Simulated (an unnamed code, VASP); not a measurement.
Hg2F3 in VASP and in the unnamed code

```
Hg F
1.0
     2.84359    4.92524    0.00000
    -2.84359    4.92524    0.00000
     0.00000   -3.28349    5.01312
Hg F
4 6
Direct
  0.35731 0.35731 0.07193
  0.14269 0.14269 0.42807
  0.64269 0.64269 0.92807
  0.85731 0.85731 0.57193
  0.54800 0.95200 0.75000
  0.25000 0.54800 0.75000
  0.95200 0.25000 0.75000
  0.45200 0.04800 0.25000
  0.75000 0.45200 0.25000
  0.04800 0.75000 0.25000
```

Alike in both runs: task single point; functional r2SCAN; k mesh 4 × 4 × 4; no spin polarisation.

```csv
,VASP,unnamed code
version,VASP 6.6.1,unnamed code
potentials or method,"VASP PAW PBE potentials, release 64 (Hg, F)",PAW plane waves
plane-wave cutoff (eV),520,500
occupations,"fermi-dirac, width 0.1 eV",fermi-dirac
valence electrons in the cell,90,122
```

```csv
,VASP,unnamed code,unnamed code less VASP
gap on the k mesh at the Fermi level (eV),none,none,-
pressure (GPa),27.8,26.0,-1.82
"traceless stress, the component that is largest in VASP (GPa)",-3.76,-3.40,+0.358
rms of the force components (eV/Å),0.194,0.190,-0.0039
```

VASP's potentials were made for PBE, not for r2SCAN. Atom by atom the forces differ by 0.014 eV/Å (rms over components). A gap of «none» marks a metal or a gap that the smearing closes. VASP's potentials hold 90 valence electrons a cell and the unnamed code's 122, so a difference there can come from the potentials and not from the codes. The unnamed code's warnings: stress scf threshold loose.

Spin-orbit coupling is off throughout.
